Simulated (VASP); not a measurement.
Here is a VASP 6.6.1 calculation.

The input INCAR:

```
PREC = Accurate ; ENCUT = 650
EDIFF = 1E-6 ; ISMEAR = -1
SIGMA = 0.01 ; LREAL = False
LASPH = True ; NELM = 120
ALGO = Normal ; ISIF = 2
LWAVE = False ; LCHARG = False
NELECT = 172.0 ; NBANDS = 102
GGA_COMPAT = False
```

The input KPOINTS:

```
Automatic mesh
0
Gamma
  1 1 1
  0.25 0.25 0.25
```

POSCAR

```
LiHf7O16
1.0
   -0.8929106187      5.2124939765      5.2775973300
    4.2687115496      0.0000000000      5.2725637241
    5.1616221682      5.2124939765     -0.0050336059
Hf Li O
7 1 16
Direct
    0.4429252719      0.2652651466      0.0175062072
    0.9282389970      0.7712542057      0.5125000136
    0.0172694820      0.7777308116      0.9386494836
    0.5040302905      0.2895980748      0.4508278848
    0.0566947116      0.2373114790      0.4898726276
    0.5524408998      0.7332876614      0.9840729638
    0.9859461499      0.2244055906      0.0569318047
    0.5141154966      0.6729131773      0.5371616516
    0.1013795452      0.8614094004      0.6144761946
    0.6501225130      0.3331155505      0.0913486481
    0.0986797704      0.4189003968      0.1347711554
    0.6142127725      0.9341461636      0.6468754134
    0.3496239827      0.6528486626      0.9255361058
    0.8648931452      0.1666015045      0.3839962169
    0.3854897630      0.1162099551      0.3585421957
    0.8941401660      0.5806473821      0.8671561074
    0.2990669590      0.0261019603      0.0558577930
    0.8118527085      0.5266486545      0.5441389990
    0.0560623655      0.1205660193      0.8033797186
    0.5536508233      0.6074491568      0.2885285382
    0.1923683096      0.4808909384      0.4654551629
    0.6995228009      0.9695966982      0.9646303368
    0.4433365209      0.3676731655      0.7112460942
    0.9530242876      0.8812372799      0.1959868312
```

Potentials or basis: VASP PAW LDA potentials, release 64 (Hf_pv, Li_sv, O).

Launch:

```console
$ cat potpaw_LDA.64/Hf_pv/POTCAR potpaw_LDA.64/Li_sv/POTCAR potpaw_LDA.64/O/POTCAR > POTCAR
$ mpirun -np 1 vasp_std > vasp.out
```

Q: Predict the largest force.

A: 0.614 eV/Å.

Forces in eV/Å, atoms in the order of the input:
```
Hf  -0.022 -0.034  0.081
Hf  -0.111 -0.047 -0.047
Hf  -0.013 -0.075  0.155
Hf   0.103 -0.008  0.174
Hf   0.119  0.144  0.118
Hf   0.053  0.269  0.052
Hf   0.029  0.025 -0.149
Li  -0.108  0.037 -0.036
O    0.464 -0.213 -0.245
O    0.027 -0.058 -0.003
O   -0.251 -0.020  0.046
O   -0.093  0.153  0.174
O    0.183  0.210 -0.152
O   -0.234 -0.007  0.092
O    0.381 -0.387  0.263
O    0.228  0.005 -0.061
O   -0.013 -0.041  0.197
O   -0.265  0.378  0.344
O    0.096 -0.168 -0.186
O   -0.347 -0.359 -0.358
O   -0.057 -0.020 -0.193
O    0.005 -0.081 -0.129
O   -0.171  0.174 -0.258
O   -0.002  0.121  0.121
```

Caveat: the k points lie up to 0.55 Å⁻¹ apart; the cell carries a net charge on a neutralising background, which shifts energy and pressure.

Time and hardware: the LDA single point behind this (24 atoms in its input) needed 2.6 min (wall time) on one MPI rank of Intel Xeon (Emerald Rapids). The host was shared, so the time is rough.
